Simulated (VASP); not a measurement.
# CaF2 in VASP: further runs, part 2 of 2

VASP 6.6.1. The steps go on from the part before.

## Step 3: Single point, PBE (strain +0.080 along x and y, +0.080 along z)

Contents of INCAR:

```
SYSTEM = CaF2
PREC     = Accurate       ! precision mode
ENCUT    = 600            ! plane-wave cutoff, eV
EDIFF    = 1E-6           ! SCF threshold, eV
ISMEAR   = 0              ! smearing method
SIGMA    = 0.05           ! smearing width, eV
LREAL    = .FALSE.        ! projectors in reciprocal space
LASPH    = .TRUE.         ! aspherical terms in the spheres
NELM     = 120            ! most SCF steps
ALGO     = Normal         ! electronic algorithm
ISIF     = 2              ! what is computed and relaxed
LWAVE    = .FALSE.        ! write WAVECAR
LCHARG   = .TRUE.         ! write CHGCAR
GGA      = PE             ! functional
LELF     = .TRUE.         ! ELF
LVHAR    = .TRUE.       
NBANDS   = 19             ! bands
GGA_COMPAT= .FALSE.
```

Contents of KPOINTS:

```
Automatic mesh
0
G
  8 8 8
  0 0 0
```

Contents of POSCAR:

```
CaF2
1.0
    0.0000000000      2.9497500000      2.9497500000
    2.9497500000      0.0000000000      2.9497500000
    2.9497500000      2.9497500000      0.0000000000
Ca F
1 2
Direct
    0.0000000000      0.0000000000      0.0000000000
    0.2500000000      0.2500000000      0.2500000000
    0.7500000000      0.7500000000      0.7500000000
```

Potentials or basis: VASP PAW PBE potentials, release 64 (Ca_sv, F).

On the command line:

```console
$ cat potpaw_PBE.64/Ca_sv/POTCAR potpaw_PBE.64/F/POTCAR > POTCAR
$ mpirun -np 1 vasp_std > vasp.out
```

OUTCAR:

```text
SYSTEM = CaF2
   PREC = Accurate
   ENCUT = 600
   EDIFF = 1E-6
   ISMEAR = 0
   LREAL = .FALSE.
   LASPH = .TRUE.
   NELM = 120
   ISIF = 2
   GGA = PE

 ion  position               nearest neighbor table
   1  0.000  0.000  0.000-
   2  0.250  0.250  0.250-
   3  0.750  0.750  0.750-

  LATTYP: Found a face centered cubic cell.
 ALAT       =     5.8995000000

  Lattice vectors:

 A1 = (   0.0000000000,   2.9497500000,   2.9497500000)
 A2 = (   2.9497500000,   0.0000000000,   2.9497500000)
 A3 = (   2.9497500000,   2.9497500000,   0.0000000000)

Analysis of symmetry for initial positions (statically):
=====================================================================
 Subroutine PRICEL returns:
 Original cell was already a primitive cell.

 Routine SETGRP: Setting up the symmetry group for a
 face centered cubic supercell.

 Subroutine GETGRP returns: Found 48 space group operations
 (whereof 48 operations were pure point group operations)
 out of a pool of 48 trial point group operations.

The static configuration has the point symmetry O_h .

Analysis of symmetry for dynamics (positions and initial velocities):
=====================================================================
 Subroutine PRICEL returns:
 Original cell was already a primitive cell.

 Routine SETGRP: Setting up the symmetry group for a
 face centered cubic supercell.

 Subroutine GETGRP returns: Found 48 space group operations
 (whereof 48 operations were pure point group operations)
 out of a pool of 48 trial point group operations.

The dynamic configuration has the point symmetry O_h .

 Subroutine INISYM returns: Found 48 space group operations
 (whereof 48 operations are pure point group operations),
 and found     1 'primitive' translations

----------------------------------------------------------------------------------------

[... 107 lines left out ...]
   EMIN   =  10.00;   EMAX   =-10.00  energy-range for DOS
   EFERMI =   0.00;   METHOD = LEGACY
   ISMEAR =     0;   SIGMA  =   0.05  broadening in eV -4-tet -1-fermi 0-gaus
   EFERMI_NEDOS =   21; number of points for ismear=-14 and -15
   IALGO  =     38    algorithm
   IMIX   =      4    mixing-type and parameters
     AMIX     =   0.40;   BMIX     =  1.00
     AMIX_MAG =   1.60;   BMIX_MAG =  1.00
  volume/ion in A,a.u.               =      17.11       115.47
  Fermi-wavevector in a.u.,A,eV,Ry     =   1.270623  2.401129 21.966371  1.614483
  Thomas-Fermi vector in A             =   2.403600
   LORBIT       =      0    0 simple, 1 ext, 2 COOP (PROOUT), +10 PAW based schemes
   GGA     = PE    functional components
   LHFCALC =     F    Hartree Fock is set to
   AEXX    =    0.0000 exact exchange contribution
   IVDW    =     0    specifies the selected vdW correction
   LEPSILON=     F    determine dielectric tensor
   LRPA    =     F    only Hartree local field effects (RPA)
 non-spin polarized calculation
 Gauss-broadening in eV      SIGMA  =   0.05
  energy-cutoff  :      600.00
  volume of cell :       51.33
 maximum number of plane-waves:      1732
 NGX is ok and might be reduce to    36
   NGX = 17   NGY = 17   NGZ = 17

 number of electron      24.0000008 magnetization

 Free energy of the ion-electron system (eV)
  ---------------------------------------------------
  ext. energy  EPLUGINS =         0.00000000
  ---------------------------------------------------
  free energy    TOTEN  =       -17.00675897 eV

  energy without entropy =      -17.00675897  energy(sigma->0) =      -17.00675897

 E-fermi :  -1.7680     XC(G=0):  -8.5424

 val. band max:       -2.0311023434   @ k =   0.5000   0.5000   0.0000
 cond. band min:       3.9958425358   @ k =   0.0000   0.0000   0.0000
 fundamental gap:      6.0269448792
 Fermi energy:        -1.7680369018

 k-point     1 :       0.0000    0.0000    0.0000
  band No.  band energies     occupation
      1     -39.2436      2.00000
      2     -21.4626      2.00000
      3     -20.9987      2.00000
      4     -20.1669      2.00000
      5     -20.1669      2.00000
      6     -20.1669      2.00000
[... 505 lines left out ...]
      6     -19.8444      2.00000
[... 11 lines left out ...]
     18       8.8902      0.00000
     19       9.5939      0.00000

 [... further k-points ...]
[... 5 lines left out ...]
  --------------------------------------------------------------------------------------
  -------------------------------------------------------------------------------------
  Total       -3.2487704     -3.2487704     -3.2487704      0.0000000      0.0000000      0.0000000
  in kB     -101.4014070   -101.4014070   -101.4014070      0.0000000      0.0000000      0.0000000
  external PRESSURE =    -101.4014070 kB  Pullay stress =       0.0000000 kB

 VOLUME and BASIS-vectors are now :
 -----------------------------------------------------------------------------
  energy-cutoff  :      600.00
  volume of cell :       51.33
      direct lattice vectors                 reciprocal lattice vectors
     0.000000000  2.949750000  2.949750000    -0.169505890  0.169505890  0.169505890
     2.949750000  0.000000000  2.949750000     0.169505890 -0.169505890  0.169505890
     2.949750000  2.949750000  0.000000000     0.169505890  0.169505890 -0.169505890

 POSITION                                       TOTAL-FORCE (eV/Angst)
 -----------------------------------------------------------------------------------
      0.00000      0.00000      0.00000        -0.000000     -0.000000     -0.000000
      1.47487      1.47487      1.47487         0.000000      0.000000      0.000000
      4.42462      4.42462      4.42462        -0.000000     -0.000000     -0.000000
 -----------------------------------------------------------------------------------
    total drift:                                0.000000      0.000000      0.000000

  FREE ENERGIE OF THE ION-ELECTRON SYSTEM (eV)
  ---------------------------------------------------
  free  energy   TOTEN  =       -17.0067589725 eV

  energy  without entropy=      -17.0067589725  energy(sigma->0) =      -17.00675897
```

OSZICAR:

```text
N       E                     dE             d eps       ncg     rms          rms(c)
DAV:   1     0.221842427919E+03    0.22184E+03   -0.14382E+04  1102   0.139E+03
DAV:   2    -0.589968317039E+01   -0.22774E+03   -0.22076E+03  1353   0.343E+02
DAV:   3    -0.179840967726E+02   -0.12084E+02   -0.12032E+02  1230   0.837E+01
DAV:   4    -0.184478259375E+02   -0.46373E+00   -0.46258E+00  1781   0.125E+01
DAV:   5    -0.184508400781E+02   -0.30141E-02   -0.30140E-02  1248   0.118E+00    0.829E+00
DAV:   6    -0.169910267121E+02    0.14598E+01   -0.67503E+00  1180   0.162E+01    0.336E+00
DAV:   7    -0.169836135827E+02    0.74131E-02   -0.13735E-01  1305   0.354E+00    0.185E+00
DAV:   8    -0.170017642501E+02   -0.18151E-01   -0.52161E-02  1279   0.258E+00    0.215E-01
DAV:   9    -0.170055094319E+02   -0.37452E-02   -0.91197E-03  1355   0.661E-01    0.142E-01
DAV:  10    -0.170067396718E+02   -0.12302E-02   -0.23317E-03  1171   0.428E-01    0.305E-02
DAV:  11    -0.170067479743E+02   -0.83025E-05   -0.80830E-05  1338   0.916E-02    0.113E-02
DAV:  12    -0.170067591079E+02   -0.11134E-04   -0.21335E-05  1186   0.369E-02    0.416E-03
DAV:  13    -0.170067589725E+02    0.13539E-06   -0.27057E-06  1290   0.123E-02
   1 F= -.17006759E+02 E0= -.17006759E+02  d E =-.159027E-15
```

stdout:

```text
POSCAR found type information on POSCAR CaF
 POSCAR found :  2 types and       3 ions
 scaLAPACK will be used
 LDA part: xc-table for (Slater+PW92), standard interpolation
 POSCAR, INCAR and KPOINTS ok, starting setup
 FFT: planning ... GRIDC
 FFT: planning ... GRID_SOFT
 FFT: planning ... GRID
 WAVECAR not read
 entering main loop
```

Run time: 26 s. Hardware: 1 thread of Intel Xeon 6455B, shared host; peak memory 0.21 GiB.

What came out:

| Item | Value |
| --- | --- |
| Free energy | -17.0068 eV |
| Pressure | -10.1 GPa |
| Band gap on the k mesh | 6.03 eV, indirect (least direct gap 6.24 eV) |

Caveat: the cell differs from its parent crystal (strain +0.080 along x and y, +0.080 along z). A k mesh can miss the band edges.

## Step 4: Single point, PBE (strain +0.000 along x and y, +0.040 along z)

Contents of INCAR:

```
PREC = Accurate ; ENCUT = 600
EDIFF = 1E-6 ; ISMEAR = 0
SIGMA = 0.05 ; LREAL = False
LASPH = True ; NELM = 120
ALGO = Normal ; ISIF = 2
LWAVE = False ; LCHARG = False
GGA = PE ; NBANDS = 19
GGA_COMPAT = False
```

Contents of KPOINTS:

```
regular mesh
0
Gamma
  8 8 8
```

Contents of POSCAR:

```
CaF2
1.0
    0.0000000000      2.7312500000      2.8405000000
    2.7312500000      0.0000000000      2.8405000000
    2.7312500000      2.7312500000      0.0000000000
Ca F
1 2
Direct
    0.0000000000      0.0000000000      0.0000000000
    0.2500000000      0.2500000000      0.2500000000
    0.7500000000      0.7500000000      0.7500000000
```

Potentials or basis: VASP PAW PBE potentials, release 64 (Ca_sv, F).

On the command line:

```console
$ cat potpaw_PBE.64/Ca_sv/POTCAR potpaw_PBE.64/F/POTCAR > POTCAR
$ mpirun -np 1 vasp_std > vasp.out
```

OUTCAR:

```text
PREC = Accurate
   ENCUT = 600
   EDIFF = 1E-6
   ISMEAR = 0
   LREAL = False
   LASPH = True
   NELM = 120
   ISIF = 2
   GGA = PE

 ion  position               nearest neighbor table
   1  0.000  0.000  0.000-   3 2.40   3 2.40   3 2.40   2 2.40   3 2.40   2 2.40   2 2.40   2 2.40

   2  0.250  0.250  0.250-   1 2.40   1 2.40   1 2.40   1 2.40
   3  0.750  0.750  0.750-   1 2.40   1 2.40   1 2.40   1 2.40

  LATTYP: Found a body centered tetragonal cell.
 ALAT       =     3.8625707922
 C/A-ratio  =     1.4707821049

  Lattice vectors:

 A1 = (  -2.7312500000,   0.0000000000,   2.8405000000)
 A2 = (   2.7312500000,   0.0000000000,   2.8405000000)
 A3 = (   0.0000000000,   2.7312500000,  -2.8405000000)

Analysis of symmetry for initial positions (statically):
=====================================================================
 Subroutine PRICEL returns:
 Original cell was already a primitive cell.

 Routine SETGRP: Setting up the symmetry group for a
 body centered tetragonal supercell.

 Subroutine GETGRP returns: Found 16 space group operations
 (whereof 16 operations were pure point group operations)
 out of a pool of 16 trial point group operations.

The static configuration has the point symmetry D_4h.

Analysis of symmetry for dynamics (positions and initial velocities):
=====================================================================
 Subroutine PRICEL returns:
 Original cell was already a primitive cell.

 Routine SETGRP: Setting up the symmetry group for a
 body centered tetragonal supercell.

 Subroutine GETGRP returns: Found 16 space group operations
 (whereof 16 operations were pure point group operations)
 out of a pool of 16 trial point group operations.

The dynamic configuration has the point symmetry D_4h.

[... 108 lines left out ...]
   POTIM  = 0.5000    time-step for ionic-motion
   TEBEG  =    0.0;   TEEND  =   0.0 temperature during run
   PSTRESS=    0.0 pullay stress
   NELECT =      24.0000    total number of electrons
   NUPDOWN=      -1.0000    fix difference up-down
   EMIN   =  10.00;   EMAX   =-10.00  energy-range for DOS
   EFERMI =   0.00;   METHOD = LEGACY
   ISMEAR =     0;   SIGMA  =   0.05  broadening in eV -4-tet -1-fermi 0-gaus
   EFERMI_NEDOS =   21; number of points for ismear=-14 and -15
   IALGO  =     38    algorithm
   IMIX   =      4    mixing-type and parameters
     AMIX     =   0.40;   BMIX     =  1.00
     AMIX_MAG =   1.60;   BMIX_MAG =  1.00
  volume/ion in A,a.u.               =      14.13        95.33
  Fermi-wavevector in a.u.,A,eV,Ry     =   1.354449  2.559538 24.960327  1.834532
  Thomas-Fermi vector in A             =   2.481620
   LORBIT       =      0    0 simple, 1 ext, 2 COOP (PROOUT), +10 PAW based schemes
   GGA     = PE    functional components
   LHFCALC =     F    Hartree Fock is set to
   AEXX    =    0.0000 exact exchange contribution
   IVDW    =     0    specifies the selected vdW correction
   LEPSILON=     F    determine dielectric tensor
   LRPA    =     F    only Hartree local field effects (RPA)
 non-spin polarized calculation
 Gauss-broadening in eV      SIGMA  =   0.05
  energy-cutoff  :      600.00
  volume of cell :       42.38
 maximum number of plane-waves:      1428
   NGX = 15   NGY = 15   NGZ = 15

 number of electron      24.0000010 magnetization

 Free energy of the ion-electron system (eV)
  ---------------------------------------------------
  ext. energy  EPLUGINS =         0.00000000
  ---------------------------------------------------
  free energy    TOTEN  =       -17.32954464 eV

  energy without entropy =      -17.32954464  energy(sigma->0) =      -17.32954464

 E-fermi :  -0.7616     XC(G=0):  -9.4374

 val. band max:       -1.0950240503   @ k =   0.5000   0.0000   0.5000
 cond. band min:       5.8475977999   @ k =   0.0000   0.0000   0.0000
 fundamental gap:      6.9426218502
 Fermi energy:        -0.7615771809

 k-point     1 :       0.0000    0.0000    0.0000
  band No.  band energies     occupation
      1     -37.3991      2.00000
      2     -21.0112      2.00000
      3     -20.2918      2.00000
      4     -18.3428      2.00000
      5     -18.3428      2.00000
      6     -18.3267      2.00000
[... 505 lines left out ...]
      6     -18.0001      2.00000
[... 11 lines left out ...]
     18       9.7543      0.00000
     19      12.9546      0.00000

 [... further k-points ...]
[... 5 lines left out ...]
  --------------------------------------------------------------------------------------
  -------------------------------------------------------------------------------------
  Total        0.1819284      0.1819284     -0.9929645      0.0000000     -0.0000000     -0.0000000
  in kB        6.8780183      6.8780183    -37.5402012      0.0000000     -0.0000000     -0.0000000
  external PRESSURE =      -7.9280548 kB  Pullay stress =       0.0000000 kB

 VOLUME and BASIS-vectors are now :
 -----------------------------------------------------------------------------
  energy-cutoff  :      600.00
  volume of cell :       42.38
      direct lattice vectors                 reciprocal lattice vectors
     0.000000000  2.731250000  2.840500000    -0.183066362  0.183066362  0.176025348
     2.731250000  0.000000000  2.840500000     0.183066362 -0.183066362  0.176025348
     2.731250000  2.731250000  0.000000000     0.183066362  0.183066362 -0.176025348

 POSITION                                       TOTAL-FORCE (eV/Angst)
 -----------------------------------------------------------------------------------
      0.00000      0.00000      0.00000        -0.000000      0.000000      0.000000
      1.36563      1.36563      1.42025        -0.000000     -0.000000     -0.000000
      4.09688      4.09688      4.26075         0.000000      0.000000      0.000000
 -----------------------------------------------------------------------------------
    total drift:                                0.000000     -0.000000      0.000000

  FREE ENERGIE OF THE ION-ELECTRON SYSTEM (eV)
  ---------------------------------------------------
  free  energy   TOTEN  =       -17.3295446370 eV

  energy  without entropy=      -17.3295446370  energy(sigma->0) =      -17.32954464
```

stdout:

```text
POSCAR found type information on POSCAR CaF
 POSCAR found :  2 types and       3 ions
 scaLAPACK will be used
 LDA part: xc-table for (Slater+PW92), standard interpolation
 POSCAR, INCAR and KPOINTS ok, starting setup
 FFT: planning ... GRIDC
 FFT: planning ... GRID_SOFT
 FFT: planning ... GRID
 WAVECAR not read
 entering main loop
```

Run time: 43 s. Hardware: 1 thread of Intel Xeon 6455B, shared host; peak memory 0.21 GiB.

Results:

```yaml
Free_energy: -17.3295 eV
Pressure: -0.8 GPa
Band_gap_on_the_k_mesh: 6.94 eV, indirect (least direct gap 7.18 eV)
```

Stress tensor (GPa, compression positive):
```
 0.69  0.00  0.00
 0.00  0.69  0.00
 0.00  0.00 -3.75
```

Caveat: the cell differs from its parent crystal (strain +0.000 along x and y, +0.040 along z). A k mesh can miss the band edges.

## Step 5: The runs side by side

```csv
cell,gap on the mesh (eV),pressure (GPa)
"a = 3.554 Å, angles 60.0°, 3 atoms",8.77,41.0
"a = 4.172 Å, angles 60.0°, 3 atoms",6.03,-10.1
"a = 3.941, b = 3.941, c = 3.863 Å, angles 60.7, 60.7, 58.7°, 3 atoms",6.94,-0.8
```

Alike in all rows: task single point; level PBE; potentials or basis VASP PAW PBE potentials, release 64 (Ca_sv, F); no spin polarisation; k mesh 8 × 8 × 8; cutoff (eV) 600; smearing gaussian 0.05 eV.

Total energies depend on the potentials used, so only differences within one code and one set of settings carry meaning.
